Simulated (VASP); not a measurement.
BiTe: single point with PBEsol

Crystal: BiTe.

```xyz
2
Lattice="-0.0959 3.1972 3.1972 3.1972 -0.0959 3.1972 3.1012 3.1012 0.0000" Properties=species:S:1:pos:R:3 pbc="T T T"
Bi    0.0000    0.0000    0.0000
Te    3.1012    3.1012    3.1972
```

This cell differs from its parent crystal: strain -0.0600 x Voigt [0, 0, 0, 0, 0, 1].

| Property | Result |
| --- | --- |
| Program | VASP 6.6.1 |
| Task | single point |
| Functional | PBEsol |
| Potentials or basis | VASP PAW PBE potentials, release 64 (Bi_d, Te) |
| Cutoff | 520 eV |
| k mesh | 16 × 16 × 16 |
| Occupations | gaussian, width 0.15 eV |
| Spin | no spin polarisation |
| Dipole correction | no |
| Further INCAR settings | ALGO = Normal; EDIFF = 1e-07; NBANDS = 18 |

```yaml
Pressure: 0.0 GPa
Band_gap_on_the_k_mesh: zero (an odd number of electrons rules out a gap without spin polarisation)
```

Stress tensor (GPa, compression positive):
```
-0.04 -0.11  0.00
-0.11 -0.04  0.00
 0.00  0.00  0.05
```

Levels at points of the mesh, in eV from the Fermi level:
```tsv
k point	band 8	band 9	band 10	band 11	band 12	band 13
(0.00, 0.00, 0.00)	-2.89	-2.63	-2.32	2.15	2.23	2.36
(0.50, 0.00, 0.00)	-1.97	-1.78	-1.45	-0.84	-0.53	-0.45
(0.50, 0.50, 0.00)	-5.91	-4.46	-3.85	2.09	3.67	3.91
(0.00, 0.00, 0.50)	-2.12	-2.04	-1.68	-1.08	-0.88	-0.65
(0.50, 0.00, 0.50)	-5.91	-4.17	-4.17	2.05	3.67	3.77
```

It took 4.4 min on 1 thread of Intel(R) Xeon(R) 6975P-C (Granite Rapids), with other jobs on the host, peak memory 0.78 GiB.

Caveat: the cell differs from its parent crystal (strain -0.0600 x Voigt [0, 0, 0, 0, 0, 1]); the PAW data sets were made with another functional, which shifts forces and pressure a little; spin-orbit coupling is left out, which moves the levels of the heavy elements; an odd number of electrons without spin polarisation forces a metal; a magnetic or distorted state may lie lower.
